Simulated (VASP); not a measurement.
## CdTe (zincblende type): single point with PBE

Crystal: CdTe (zincblende type).

```
CELL_PARAMETERS angstrom
-3.30788 3.30788 0.00000
0.00000 0.00000 6.61577
3.30788 3.30788 0.00000
ATOMIC_POSITIONS crystal
Cd 0.00000 0.00000 0.00000
Cd 0.50000 0.50000 0.50000
Te 0.00000 0.25000 0.50000
Te 0.50000 0.75000 0.00000
```

```json
{"Program": "VASP 6.6.1", "Task": "single point", "Functional": "PBE", "Potentials or basis": "VASP PAW PBE potentials, release 64 (Cd, Te)", "Cutoff": "500 eV", "k mesh": "6 × 4 × 6, shifted", "Occupations": "fermi-dirac, width 0.02 eV", "Spin": "no spin polarisation", "Dipole correction": "no", "Further INCAR settings": "ALGO = Normal; EDIFF = 1e-06; NBANDS = 26"}
```

- Pressure: 0.1 GPa
- Band gap on the k mesh: 1.59 eV

Levels at points of the mesh, in eV from the valence-band top:
```tsv
k point	band 16	band 17	band 18	band 19	band 20	band 21
(0.08, 0.12, 0.08)	-1.01	-0.18	0.00	1.59	3.01	3.19
```

It took 48 s on 1 thread of Intel Xeon 8481C (shared host), peak memory 0.25 GiB.

Caveat: spin-orbit coupling is left out, which moves the levels of the heavy elements; a shifted mesh leaves out Γ, where band edges can lie. A k mesh can miss the band edges.
